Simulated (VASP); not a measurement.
# ZrSi15C15 (a cell with a defect) in VASP: notebook, part 2 of 2

VASP 6.6.1.

## (3) Single point, PBE

INCAR reads:

```
SYSTEM = ZrSi15C15
PREC = Accurate
ENCUT = 520
EDIFF = 1E-6
ISMEAR = -1
SIGMA = 0.01
LREAL = Auto
LASPH = .True.
NELM = 120
ALGO = Normal
ISIF = 2
LWAVE = .False.
LCHARG = .False.
GGA = PE
NBANDS = 87
GGA_COMPAT = .False.
```

KPOINTS reads:

```
regular mesh
0
Gamma
  1 1 1
  0 0 0
```

POSCAR reads:

```
ZrSi15C15
1.0
    6.1879230300      0.0000000600      0.0000000000
   -3.0939615600      5.3588985100      0.0000000000
    0.0000000000      0.0000000000     10.1287833600
Si Zr C
15 1 15
Direct
    0.3234379798      0.1739618653      0.9341998603
   -0.0467845679     -0.0435458885      0.6909309590
   -0.0003917211     -0.0033338941      0.1858913290
    0.3344918798      0.6742019789      0.9392379777
    0.2192508596      0.7784351540      0.4206666140
    0.0080806077      0.4929134214      0.6956165168
    0.0053644528      0.4861045595      0.1885774364
    0.8285614664      0.1634634335      0.9379518410
    0.6918579685      0.3907552932      0.4400511731
    0.4931083931      0.0100595244      0.6835415226
    0.5014430314      0.0171259019      0.1825662505
    0.8320785387      0.6559913280      0.9474851677
    0.6991947196      0.9254155399      0.4159581512
    0.5214421765      0.5296756345      0.6871384995
    0.4923856084      0.5042064084      0.1881008737
    0.1768824457      0.2528790174      0.4740119153
    0.3120118022      0.1735920133      0.7219811837
    0.1682868740      0.3149031441      0.2437293713
   -0.0060686743     -0.0077403966     -0.0041269517
    0.3405658863      0.6822258292      0.7500382553
    0.1711330437      0.8207901272      0.2449148049
    0.0246294418      0.4920688447      0.5091689512
    0.0034195120      0.4925599906      0.0035485999
    0.8232888264      0.1569456762      0.7494002715
    0.6754499330      0.3583445284      0.2490268486
    0.4843222940      0.0519033847      0.4928033133
    0.4934776821      0.0130573420     -0.0066218220
    0.8329714321      0.6381333671      0.7670611290
    0.6631049612      0.8487081723      0.2351360391
    0.7411025437      0.7430853464      0.5395210664
    0.4970629302      0.5047707034     -0.0017447308
```

Potentials or basis: VASP PAW PBE potentials, release 64 (Si, Zr_sv, C).

On the command line:

```sh
> cat potpaw_PBE.64/Si/POTCAR potpaw_PBE.64/Zr_sv/POTCAR potpaw_PBE.64/C/POTCAR > POTCAR
> mpirun -np 1 vasp_gam > vasp.out
```

OUTCAR:

```text
SYSTEM = ZrSi15C15
   PREC = Accurate
   ENCUT = 520
   EDIFF = 1E-6
   ISMEAR = -1
   LREAL = Auto
   LASPH = .True.
   NELM = 120
   ISIF = 2
   GGA = PE

 ion  position               nearest neighbor table
   1  0.323  0.174  0.934-  27 1.87  19 1.88  31 1.89  17 2.15   8 3.03   4 3.06  12 3.07   3 3.09
                            11 3.09  10 3.11  15 3.12   4 3.13  12 3.13  14 3.15
   2  0.953  0.956  0.691-  24 1.88  28 1.89  17 1.96  30 2.02  14 2.66  16 2.75  10 3.03   6 3.05
                            12 3.06   8 3.08
   3  1.000  0.997  0.186-  18 1.80  29 1.88  19 1.92  21 1.96  13 2.87   7 3.01  12 3.03  11 3.04
                             1 3.09  15 3.09   8 3.10  15 3.10  11 3.15  16 3.24
[... 357 lines left out ...]
  external PRESSURE =      51.2647628 kB  Pullay stress =       0.0000000 kB

 VOLUME and BASIS-vectors are now :
 -----------------------------------------------------------------------------
  energy-cutoff  :      520.00
  volume of cell :      335.88
      direct lattice vectors                 reciprocal lattice vectors
     6.187923030  0.000000060  0.000000000     0.161605112  0.093302757  0.000000000
    -3.093961560  5.358898510  0.000000000    -0.000000002  0.186605511  0.000000000
     0.000000000  0.000000000 10.128783360     0.000000000  0.000000000  0.098728541

 POSITION                                       TOTAL-FORCE (eV/Angst)
 -----------------------------------------------------------------------------------
      1.46318      0.93224      9.46231         0.011596     -0.003675     -0.007002
      2.93919      5.12554      6.99829         0.004929      0.008401      0.027283
      3.10185      5.34103      1.88285        -0.001296     -0.006598     -0.002385
     -0.01615      3.61298      9.51334        -0.002016      0.007345      0.008575
     -1.05174      4.17156      4.26084         0.021631     -0.001197      0.011031
     -1.47505      2.64147      7.04575        -0.005509     -0.001401      0.012009
[... 23 lines left out ...]
      2.28681      3.98212      5.46469         0.002658     -0.006821      0.005068
      1.51405      2.70502     10.11111         0.013246      0.002772      0.005353
 -----------------------------------------------------------------------------------
    total drift:                                0.002424      0.011463      0.013545

  FREE ENERGIE OF THE ION-ELECTRON SYSTEM (eV)
  ---------------------------------------------------
  free  energy   TOTEN  =      -211.7614897015 eV

  energy  without entropy=     -211.7614897015  energy(sigma->0) =     -211.76148970
```

OSZICAR:

```text
N       E                     dE             d eps       ncg     rms          rms(c)
DAV:   1     0.984463994918E+03    0.98446E+03   -0.70464E+04   174   0.147E+03
DAV:   2    -0.124803118713E+03   -0.11093E+04   -0.10408E+04   260   0.307E+02
DAV:   3    -0.242069470624E+03   -0.11727E+03   -0.11557E+03   236   0.956E+01
DAV:   4    -0.246292144023E+03   -0.42227E+01   -0.42090E+01   236   0.183E+01
DAV:   5    -0.246476570456E+03   -0.18443E+00   -0.18433E+00   260   0.341E+00    0.380E+01
DAV:   6    -0.212372256755E+03    0.34104E+02   -0.12096E+02   189   0.269E+01    0.163E+01
DAV:   7    -0.211879316234E+03    0.49294E+00   -0.12534E+01   220   0.913E+00    0.806E+00
DAV:   8    -0.211764446738E+03    0.11487E+00   -0.10421E+00   204   0.313E+00    0.356E+00
DAV:   9    -0.211760534425E+03    0.39123E-02   -0.29681E-01   212   0.171E+00    0.766E-01
DAV:  10    -0.211759694498E+03    0.83993E-03   -0.38016E-02   204   0.639E-01    0.378E-01
DAV:  11    -0.211761176826E+03   -0.14823E-02   -0.88957E-03   212   0.295E-01    0.210E-01
DAV:  12    -0.211761404469E+03   -0.22764E-03   -0.10808E-03   228   0.126E-01    0.666E-02
DAV:  13    -0.211761482411E+03   -0.77941E-04   -0.30291E-04   196   0.554E-02    0.242E-02
DAV:  14    -0.211761487225E+03   -0.48144E-05   -0.19764E-05   228   0.154E-02    0.984E-03
DAV:  15    -0.211761489334E+03   -0.21084E-05   -0.73151E-06   196   0.866E-03    0.353E-03
DAV:  16    -0.211761489702E+03   -0.36801E-06   -0.70391E-07   108   0.311E-03
   1 F= -.21176149E+03 E0= -.21176149E+03  d E =-.478884E-15
```

stdout:

```text
POSCAR found type information on POSCAR SiZrC
 POSCAR found :  3 types and      31 ions
 scaLAPACK will be used
 LDA part: xc-table for (Slater+PW92), standard interpolation
 POSCAR, INCAR and KPOINTS ok, starting setup
 FFT: planning ... GRIDC
 FFT: planning ... GRID_SOFT
 FFT: planning ... GRID
 WAVECAR not read
 entering main loop
```

Run time: 2.4 min. Hardware: 1 thread of Intel Xeon 8259CL, shared host; peak memory 0.41 GiB.

What came out:

| Item | Value |
| --- | --- |
| Free energy | -211.7615 eV |
| Pressure | 5.1 GPa |
| Largest force | 0.030 eV/Å |
| Band gap on the k mesh | 1.17 eV |

Forces on the atoms (eV/Å):
```
Si   0.012 -0.004 -0.007
Si   0.005  0.008  0.027
Si  -0.001 -0.007 -0.002
Si  -0.002  0.007  0.009
Si   0.022 -0.001  0.011
Si  -0.006 -0.001  0.012
Si  -0.004  0.002 -0.003
Si  -0.010  0.000  0.008
Si  -0.005 -0.008  0.008
Si   0.006  0.001  0.010
Si  -0.002  0.003 -0.013
Si  -0.002 -0.005 -0.001
Si  -0.021 -0.007 -0.003
Si   0.003  0.012 -0.003
Si   0.005  0.007 -0.003
Zr   0.010  0.000 -0.017
C    0.000 -0.015  0.022
C   -0.002  0.004  0.002
C    0.000 -0.006 -0.006
C   -0.005 -0.002 -0.014
C   -0.018  0.002 -0.014
C   -0.026  0.012  0.008
C   -0.008  0.005 -0.001
C    0.001  0.003 -0.012
C   -0.008 -0.004 -0.012
C    0.000 -0.004  0.003
C    0.012  0.002 -0.009
C    0.009 -0.001 -0.008
C    0.017  0.000 -0.002
C    0.003 -0.007  0.005
C    0.013  0.003  0.005
```

Caveat: the k points lie up to 1.17 Å⁻¹ apart.

## (4) Single point, PBE

INCAR reads:

```
SYSTEM = ZrSi15C15
  PREC = Accurate
  ENCUT = 520
  EDIFF = 1E-6
  ISMEAR = -1
  SIGMA = 0.01
  LREAL = Auto
  LASPH = .TRUE.
  NELM = 120
  ALGO = Normal
  ISIF = 2
  LWAVE = .FALSE.
  LCHARG = .FALSE.
  GGA = PE
  NBANDS = 87
  GGA_COMPAT = .FALSE.
```

KPOINTS reads:

```
Automatic mesh
0
G
  1 1 1
  0 0 0
```

POSCAR reads:

```
ZrSi15C15
1.0
    6.1879230300      0.0000000600      0.0000000000
   -3.0939615600      5.3588985100      0.0000000000
    0.0000000000      0.0000000000     10.1287833600
Si Zr C
15 1 15
Direct
    0.3278264393      0.1750654502      0.9339550135
   -0.0316414820     -0.0350027152      0.6957676702
    0.0030850744      0.0012984011      0.1844416978
    0.3394068707      0.6765073033      0.9389843441
    0.1686231947      0.8032411851      0.4333773212
    0.0078021192      0.4973167517      0.6952635622
    0.0113462195      0.4946307519      0.1897030405
    0.8323938477      0.1669494110      0.9382124844
    0.6997992485      0.3488181302      0.4362167541
    0.4939776655      0.0090643572      0.6864883721
    0.5010191678      0.0158706066      0.1832480698
    0.8331684227      0.6592182971      0.9450969243
    0.6929542615      0.9247883589      0.4159940884
    0.5079678656      0.5081213918      0.6850141575
    0.4985880119      0.5068758001      0.1880695768
    0.1681993201      0.2617942824      0.4683576330
    0.3140482544      0.1676221297      0.7351567049
    0.1746170993      0.3221042508      0.2421710400
   -0.0039140913     -0.0043426834     -0.0046876311
    0.3445392351      0.6806837212      0.7496055281
    0.1691968799      0.8285743762      0.2474884605
    0.0201389662      0.5023732011      0.5096119461
    0.0066682661      0.4978192803      0.0022238604
    0.8270045915      0.1595930486      0.7478482588
    0.6780558286      0.3542640257      0.2492559975
    0.4789901507      0.0318740821      0.4964073000
    0.4983589471      0.0142198942     -0.0054735103
    0.8292549635      0.6404222703      0.7624629460
    0.6649777953      0.8491748727      0.2371380564
    0.8961721796      0.8735627177      0.5184185320
    0.5009823248      0.5064966177     -0.0009423639
```

On the command line:

```sh
> cat potpaw_PBE.64/Si/POTCAR potpaw_PBE.64/Zr_sv/POTCAR potpaw_PBE.64/C/POTCAR > POTCAR
> mpirun -np 1 vasp_gam > vasp.out
```

Run time: 2.5 min. Hardware: 1 thread of Intel Xeon 8259CL, shared host; peak memory 0.41 GiB.

Results (log left out):

* Free energy: -213.6556 eV
* Pressure: 5.9 GPa
* Largest force: 2.752 eV/Å
* Band gap on the k mesh: 0.85 eV

Forces on the atoms (eV/Å):
```
Si   0.026 -0.063 -0.012
Si   0.160  0.070  0.146
Si  -0.029 -0.002 -0.037
Si   0.030 -0.037 -0.001
Si  -1.227  0.338  0.394
Si  -0.092 -0.011 -0.014
Si  -0.010  0.063  0.046
Si  -0.001 -0.027  0.015
Si   0.477 -0.772 -0.105
Si  -0.021 -0.098  0.091
Si  -0.042 -0.108  0.029
Si  -0.064 -0.017 -0.067
Si  -0.158 -0.095  0.016
Si  -0.106 -0.447 -0.071
Si   0.046 -0.036  0.006
Zr  -0.284  0.078 -0.188
C    0.047 -0.186  0.438
C   -0.007  0.032 -0.056
C   -0.032 -0.036 -0.013
C    0.038 -0.099 -0.024
C   -0.158  0.057  0.088
C   -0.235  0.089  0.033
C   -0.043  0.013 -0.050
C    0.009 -0.029 -0.055
C    0.041 -0.135  0.001
C    0.048 -0.417  0.102
C    0.039 -0.060  0.033
C   -0.136 -0.032 -0.160
C   -0.003 -0.060  0.058
C    1.668  2.084 -0.672
C    0.021 -0.058  0.027
```

Stress tensor (GPa, compression positive):
```
 7.06  2.18 -0.35
 2.18 12.11 -1.20
-0.35 -1.20 -1.56
```

Levels at points of the mesh, in eV from the valence-band top:
```tsv
k point	band 63	band 64	band 65	band 66	band 67	band 68	band 69	band 70
(0.00, 0.00, 0.00)	-1.01	-0.95	-0.82	0.00	0.85	1.09	1.21	1.48
```

Caveat: the k points lie up to 1.17 Å⁻¹ apart.

## (5) Overview

| cell | gap on the mesh (eV) | pressure (GPa) | largest force (eV/Å) |
| --- | --- | --- | --- |
| as given, atomic positions A | 0.67 | 5.2 | 2.08 |
| as given, atomic positions B | 1.17 | 5.1 | 0.03 |
| as given, atomic positions C | 0.85 | 5.9 | 2.75 |

Alike in all rows: task single point; level PBE; potentials or basis VASP PAW PBE potentials, release 64 (Si, Zr_sv, C); no spin polarisation; k mesh 1 × 1 × 1; cutoff (eV) 520; smearing fermi-dirac 0.01 eV.

Caveats: all runs use coarse meshes.

Absolute energies hang on the potentials; compare differences alone.
